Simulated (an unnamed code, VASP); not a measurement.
**AuI3: VASP beside the unnamed code**

```
CELL_PARAMETERS angstrom
5.73067 0.00000 0.00000
0.00000 5.73067 0.00000
0.00000 0.00000 5.73067
ATOMIC_POSITIONS crystal
Au 0.00000 0.00000 0.00000
I 0.50000 0.00000 0.00000
I 0.00000 0.00000 0.50000
I 0.00000 0.50000 0.00000
```

Alike in both runs: task single point; functional PBE; k mesh 6 × 6 × 6; occupations gaussian, width 0.05 eV; no spin polarisation.

|  | VASP | unnamed code |
| --- | --- | --- |
| version | VASP 6.6.1 | unnamed code |
| potentials or method | VASP PAW PBE potentials, release 64 (Au, I) | scalar-relativistic, plane waves, PAW |
| plane-wave cutoff (eV) | 520 | 420 |
| valence electrons in the cell | 32 | 70 |

```tsv
	VASP	unnamed code	unnamed code less VASP
gap on the k mesh at the Fermi level (eV)	none	none	-
pressure (GPa)	-0.6	-0.5	+0.07
```

A gap of «none» marks a metal or a gap that the smearing closes. The functional is the same, so the differences come from potentials, cutoffs and numerics. VASP's potentials hold 32 valence electrons a cell and the unnamed code's 70, so a difference there can come from the potentials and not from the codes.

Spin-orbit coupling is off throughout.

Time and hardware:

|  | VASP | unnamed code |
| --- | --- | --- |
| wall time | not given | 3.1 s |
| run on | 1 core | 2 threads |
| processor | Intel Xeon 6975P-C (Granite Rapids) | Arm Neoverse V2 |
| launch command | `mpirun -np 1 vasp_std > vasp.out` | `dft run input.yaml --threads 2 --pin off --max-ram 2662MiB --backend cpu --events-out ev --progress --plain --runs-dir out` |

Each run was timed once on a shared host, so it is rough. A time includes anything else that the run computed. The unnamed code was a development build. These times show the scale of the cost.
